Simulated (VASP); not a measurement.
# TiSi16 (a cell with a defect) in VASP: notebook, part 2 of 2

VASP 6.6.1. The steps go on from the part before.

**3. Relaxation of the atoms, PBEsol**

The input, INCAR:

```
SYSTEM = TiSi16
PREC = Accurate
ENCUT = 520
EDIFF = 1E-7
ISMEAR = 0
SIGMA = 0.02
LREAL = Auto
LASPH = .True.
NELM = 100
ALGO = Normal
ISIF = 2
LWAVE = .False.
LCHARG = .False.
GGA = PS
IBRION = 2
NSW = 80
EDIFFG = -0.03
```

The input, KPOINTS:

```
regular mesh
0
Gamma
  2 2 2
  0 0 0
```

The input, POSCAR:

```
TiSi16
1.0
    0.0000000000      5.4300000000      5.4300000000
    5.4300000000      0.0000000000      5.4300000000
    5.4300000000      5.4300000000      0.0000000000
Si Ti
16 1
Direct
    0.0000000000      0.0000000000      0.0000000000
    0.1250000000      0.1250000000      0.1250000000
    0.0000000000      0.0000000000      0.5000000000
    0.1250000000      0.1250000000      0.6250000000
    0.0000000000      0.5000000000      0.0000000000
    0.1250000000      0.6250000000      0.1250000000
    0.0000000000      0.5000000000      0.5000000000
    0.1250000000      0.6250000000      0.6250000000
    0.5000000000      0.0000000000      0.0000000000
    0.6250000000      0.1250000000      0.1250000000
    0.5000000000      0.0000000000      0.5000000000
    0.6250000000      0.1250000000      0.6250000000
    0.5000000000      0.5000000000      0.0000000000
    0.6250000000      0.6250000000      0.1250000000
    0.5000000000      0.5000000000      0.5000000000
    0.6250000000      0.6250000000      0.6250000000
    0.3751266000      0.8642166000      0.8796250000
```

Potentials or basis: VASP PAW PBE potentials, release 64 (Si, Ti_sv).

On the command line:

```bash
$ cat potpaw_PBE.64/Si/POTCAR potpaw_PBE.64/Ti_sv/POTCAR > POTCAR
$ mpirun -np 1 vasp_std > vasp.out
```

OUTCAR:

```text
SYSTEM = TiSi16
   PREC = Accurate
   ENCUT = 520
   EDIFF = 1E-7
   ISMEAR = 0
   LREAL = Auto
   LASPH = .True.
   NELM = 100
   ISIF = 2
   GGA = PS
   IBRION = 2
   NSW = 80
   EDIFFG = -0.03

 ion  position               nearest neighbor table
   1  0.000  0.000  0.000-   2 2.35   4 2.35   6 2.35  10 2.35  17 2.35
   2  0.125  0.125  0.125-   1 2.35   3 2.35   5 2.35   9 2.35  17 2.75
   3  0.000  0.000  0.500-   2 2.35   4 2.35   8 2.35  12 2.35
   4  0.125  0.125  0.625-   1 2.35   3 2.35   7 2.35  11 2.35  17 2.74
   5  0.000  0.500  0.000-   2 2.35   6 2.35   8 2.35  14 2.35
   6  0.125  0.625  0.125-   1 2.35   5 2.35   7 2.35  13 2.35  17 2.66
   7  0.000  0.500  0.500-   4 2.35   6 2.35   8 2.35  16 2.35
   8  0.125  0.625  0.625-   3 2.35   5 2.35   7 2.35  15 2.35
   9  0.500  0.000  0.000-   2 2.35  10 2.35  12 2.35  14 2.35  17 2.39
  10  0.625  0.125  0.125-   1 2.35   9 2.35  11 2.35  13 2.35
  11  0.500  0.000  0.500-   4 2.35  10 2.35  12 2.35  16 2.35  17 2.38
  12  0.625  0.125  0.625-   3 2.35   9 2.35  11 2.35  15 2.35  17 2.77
  13  0.500  0.500  0.000-  17 2.28  10 2.35  14 2.35  16 2.35   6 2.35
  14  0.625  0.625  0.125-   5 2.35   9 2.35  13 2.35  15 2.35  17 2.69
  15  0.500  0.500  0.500-   8 2.35  12 2.35  14 2.35  16 2.35
  16  0.625  0.625  0.625-   7 2.35  11 2.35  13 2.35  15 2.35  17 2.68
  17  0.375  0.864  0.880-  13 2.28   1 2.35  11 2.38   9 2.39   6 2.66  16 2.68  14 2.69   4 2.74
                             2 2.75  12 2.77

  LATTYP: Found a face centered cubic cell.
 ALAT       =    10.8600000000

  Lattice vectors:

 A1 = (   0.0000000000,   5.4300000000,   5.4300000000)
 A2 = (   5.4300000000,   0.0000000000,   5.4300000000)
 A3 = (   5.4300000000,   5.4300000000,   0.0000000000)

Analysis of symmetry for initial positions (statically):
=====================================================================
 Subroutine PRICEL returns:
 Original cell was already a primitive cell.

 Routine SETGRP: Setting up the symmetry group for a
 face centered cubic supercell.

 Subroutine GETGRP returns: Found  1 space group operations
 (whereof  1 operations were pure point group operations)
 out of a pool of 48 trial point group operations.

The static configuration has the point symmetry C_1 .

Analysis of symmetry for dynamics (positions and initial velocities):
=====================================================================
 Subroutine PRICEL returns:
 Original cell was already a primitive cell.

 Routine SETGRP: Setting up the symmetry group for a
 face centered cubic supercell.

 Subroutine GETGRP returns: Found  1 space group operations
 (whereof  1 operations were pure point group operations)
 out of a pool of 48 trial point group operations.

The dynamic configuration has the point symmetry C_1 .

 Subroutine INISYM returns: Found  1 space group operations
 (whereof  1 operations are pure point group operations),
 and found     1 'primitive' translations

----------------------------------------------------------------------------------------

                                     Primitive cell

  volume of cell :     320.2060

  direct lattice vectors                    reciprocal lattice vectors
     0.000000000  5.430000000  5.430000000    -0.092081031  0.092081031  0.092081031
     5.430000000  0.000000000  5.430000000     0.092081031 -0.092081031  0.092081031
     5.430000000  5.430000000  0.000000000     0.092081031  0.092081031 -0.092081031

  length of vectors
     7.679179644  7.679179644  7.679179644     0.159489025  0.159489025  0.159489025

  position of ions in fractional coordinates (direct lattice)
[... 57 lines left out ...]
     0.000000000  0.000000000  0.000000000

 Subroutine IBZKPT returns following result:
 ===========================================

 Found      8 irreducible k-points:

 Following reciprocal coordinates:
            Coordinates               Weight
  0.000000  0.000000  0.000000      1.000000
  0.500000  0.000000  0.000000      1.000000
  0.000000  0.500000  0.000000      1.000000
  0.000000  0.000000  0.500000      1.000000
  0.500000  0.500000  0.500000      1.000000
  0.500000  0.500000  0.000000      1.000000
  0.000000  0.500000  0.500000      1.000000
  0.500000  0.000000  0.500000      1.000000
   k-points           NKPTS =      8   k-points in BZ     NKDIM =      8   number of bands    NBANDS=     47
   number of dos      NEDOS =    301   number of ions     NIONS =     17
   total plane-waves  NPLWV = 216000
   dimension x,y,z NGX =    60 NGY =   60 NGZ =   60
   dimension x,y,z NGXF=   120 NGYF=  120 NGZF=  120
   ions per type =              16   1
   NGX,Y,Z   is equivalent  to a cutoff of  12.99, 12.99, 12.99 a.u.
   NGXF,Y,Z  is equivalent  to a cutoff of  25.98, 25.98, 25.98 a.u.
 SYSTEM =  TiSi16
   PREC   = accura    normal or accurate (medium, high low for compatibility)
   ISTART =      0    job   : 0-new  1-cont  2-samecut
   ICHARG =      2    charge: 1-file 2-atom 10-const
   ISPIN  =      1    spin polarized calculation?
   LNONCOLLINEAR =      F non collinear calculations
   LSORBIT =      F    spin-orbit coupling
   LASPH  =      T    aspherical Exc in radial PAW
   ENCUT  =  520.0 eV  38.22 Ry    6.18 a.u.  14.28 14.28 14.28*2*pi/ulx,y,z
   NELM   =    100;   NELMIN=  2; NELMDL= -5     # of ELM steps
   EDIFF  = 0.1E-06   stopping-criterion for ELM
   LREAL  =      T    real-space projection
   EDIFFG = -.3E-01   stopping-criterion for IOM
   NSW    =     80    number of steps for IOM
   IBRION =      2    ionic relax: 0-MD 1-quasi-New 2-CG
   NFREE  =      1    steps in history (QN), initial steepest desc. (CG)
   ISIF   =      2    stress and relaxation
   ISYM   =      2    0-nonsym 1-usesym 2-fastsym
   POTIM  = 0.5000    time-step for ionic-motion
   TEBEG  =    0.0;   TEEND  =   0.0 temperature during run
   PSTRESS=    0.0 pullay stress
   NELECT =      76.0000    total number of electrons
   NUPDOWN=      -1.0000    fix difference up-down
   EMIN   =  10.00;   EMAX   =-10.00  energy-range for DOS
   EFERMI =   0.00;   METHOD = LEGACY
   ISMEAR =     0;   SIGMA  =   0.02  broadening in eV -4-tet -1-fermi 0-gaus
   EFERMI_NEDOS =   21; number of points for ismear=-14 and -15
   IALGO  =     38    algorithm
   IMIX   =      4    mixing-type and parameters
     AMIX     =   0.40;   BMIX     =  1.00
     AMIX_MAG =   1.60;   BMIX_MAG =  1.00
  volume/ion in A,a.u.               =      18.84       127.11
  Fermi-wavevector in a.u.,A,eV,Ry     =   1.013607  1.915439 13.978610  1.027399
  Thomas-Fermi vector in A             =   2.146786
   LORBIT       =      0    0 simple, 1 ext, 2 COOP (PROOUT), +10 PAW based schemes
   GGA     = PS    functional components
   LHFCALC =     F    Hartree Fock is set to
   AEXX    =    0.0000 exact exchange contribution
   IVDW    =     0    specifies the selected vdW correction
   LEPSILON=     F    determine dielectric tensor
   LRPA    =     F    only Hartree local field effects (RPA)
 conjugate gradient relaxation of ions
 non-spin polarized calculation
 Gauss-broadening in eV      SIGMA  =   0.02
  energy-cutoff  :      520.00
  volume of cell :      320.21
 maximum number of plane-waves:      8646
 NGX is ok and might be reduce to    60

--------------------------------------- Ionic step        1  -------------------------------------------

 number of electron      76.0000004 magnetization

 Free energy of the ion-electron system (eV)
  ---------------------------------------------------
  ext. energy  EPLUGINS =         0.00000000
  ---------------------------------------------------
  free energy    TOTEN  =       -97.91132192 eV

  energy without entropy =      -97.89898225  energy(sigma->0) =      -97.90515208

------------------------ aborting loop because EDIFF is reached ----------------------------------------

  FORCE on cell =-STRESS in cart. coord.  units (eV):
  Direction    XX          YY          ZZ          XY          YZ          ZX
  --------------------------------------------------------------------------------------
  -------------------------------------------------------------------------------------
  Total        5.8059332      5.8022777      5.7607496     -0.7666188     -0.4242726      0.3193224
  in kB       29.0504679     29.0321772     28.8243882     -3.8358406     -2.1228833      1.5977562
  external PRESSURE =      28.9690111 kB  Pullay stress =       0.0000000 kB
[... 344 lines left out ...]
--------------------------------------- Ionic step        8  -------------------------------------------

 number of electron      75.9999998 magnetization

 Free energy of the ion-electron system (eV)
  ---------------------------------------------------
  ext. energy  EPLUGINS =         0.00000000
  ---------------------------------------------------
  free energy    TOTEN  =       -98.31610879 eV

  energy without entropy =      -98.31086603  energy(sigma->0) =      -98.31348741

 E-fermi :   6.8354     XC(G=0):  -9.8812

 val. band max:        6.7770101669   @ k =   0.5000   0.5000   0.0000
 cond. band min:       6.8448967139   @ k =   0.0000   0.0000   0.5000
 fundamental gap:      0.0678865470
 Fermi energy:         6.8353763968

 k-point     1 :       0.0000    0.0000    0.0000
  band No.  band energies     occupation
      1     -49.7293      2.00000
      2     -26.2165      2.00000
      3     -26.2042      2.00000
      4     -26.1982      2.00000
      5      -5.7878      2.00000
      6      -3.5559      2.00000
[... 433 lines left out ...]
  FREE ENERGIE OF THE ION-ELECTRON SYSTEM (eV)
  ---------------------------------------------------
  free  energy   TOTEN  =       -98.3161087884 eV

  energy  without entropy=      -98.3108660315  energy(sigma->0) =      -98.31348741

 reached required accuracy - stopping structural energy minimisation
```

It took 22 min on 1 thread of Intel Xeon (Emerald Rapids), shared host; peak memory 0.57 GiB.

Results:

| Quantity | Value |
| --- | --- |
| Free energy | -98.3161 eV |
| Energy gained by relaxing | 23.8 meV/atom |
| Ionic steps | 8 |
| Pressure after relaxing | 2.1 GPa |
| Largest force after relaxing | 0.018 eV/Å |
| Band gap on the k mesh | zero (bands 38 and 39 overlap by 0.40 eV) |

Forces on the atoms (eV/Å):
```
Si   0.000 -0.001  0.001
Si   0.002 -0.008 -0.002
Si   0.002 -0.002  0.004
Si   0.006 -0.002 -0.001
Si   0.008  0.002  0.002
Si  -0.008  0.008  0.014
Si  -0.002 -0.008  0.001
Si   0.002 -0.001  0.003
Si   0.006  0.005  0.003
Si  -0.006  0.005 -0.013
Si  -0.002 -0.004  0.001
Si   0.002 -0.003  0.005
Si  -0.002  0.002 -0.001
Si  -0.013 -0.005 -0.011
Si   0.001  0.000  0.008
Si   0.007  0.012 -0.011
Ti  -0.004  0.000 -0.004
```

Step by step:
```csv
step,energy change (eV),largest force (eV/Å),pressure (GPa)
1,0.0000,2.4659,2.90
2,-0.3828,0.8894,2.04
3,-0.3899,0.5084,2.08
4,-0.4016,0.1929,2.06
5,-0.4026,0.1198,2.06
6,-0.4045,0.0479,2.08
7,-0.4046,0.0340,2.08
8,-0.4048,0.0179,2.08
```

Final structure:
```cif
data_structure
_symmetry_space_group_name_H-M 'P 1'
_symmetry_Int_Tables_number 1
_cell_length_a 7.6792
_cell_length_b 7.6792
_cell_length_c 7.6792
_cell_angle_alpha 60.000
_cell_angle_beta 60.000
_cell_angle_gamma 60.000
_cell_volume 320.21
loop_
_atom_site_label
_atom_site_type_symbol
_atom_site_fract_x
_atom_site_fract_y
_atom_site_fract_z
_atom_site_occupancy
Si1 Si 0.98793 0.00402 0.00401 1
Si2 Si 0.12182 0.12778 0.12789 1
Si3 Si 0.00140 0.99544 0.50155 1
Si4 Si 0.12188 0.12779 0.62241 1
Si5 Si 0.00163 0.50117 0.99531 1
Si6 Si 0.12265 0.62136 0.12798 1
Si7 Si 0.00166 0.50119 0.50185 1
Si8 Si 0.12501 0.62516 0.62492 1
Si9 Si 0.50364 0.00353 0.00370 1
Si10 Si 0.62500 0.12256 0.12607 1
Si11 Si 0.50371 0.00364 0.48886 1
Si12 Si 0.62781 0.12773 0.62215 1
Si13 Si 0.50477 0.48588 0.00468 1
Si14 Si 0.62794 0.62106 0.12796 1
Si15 Si 0.49537 0.50112 0.50172 1
Si16 Si 0.62794 0.62113 0.62295 1
Ti1 Ti 0.37497 0.87366 0.87561 1
```

Caveat: the k points lie up to 0.50 Å⁻¹ apart; the PAW data sets were made with another functional, which shifts forces and pressure a little.

The gap in the log of VASP goes by the Fermi energy; the results here count the filled bands.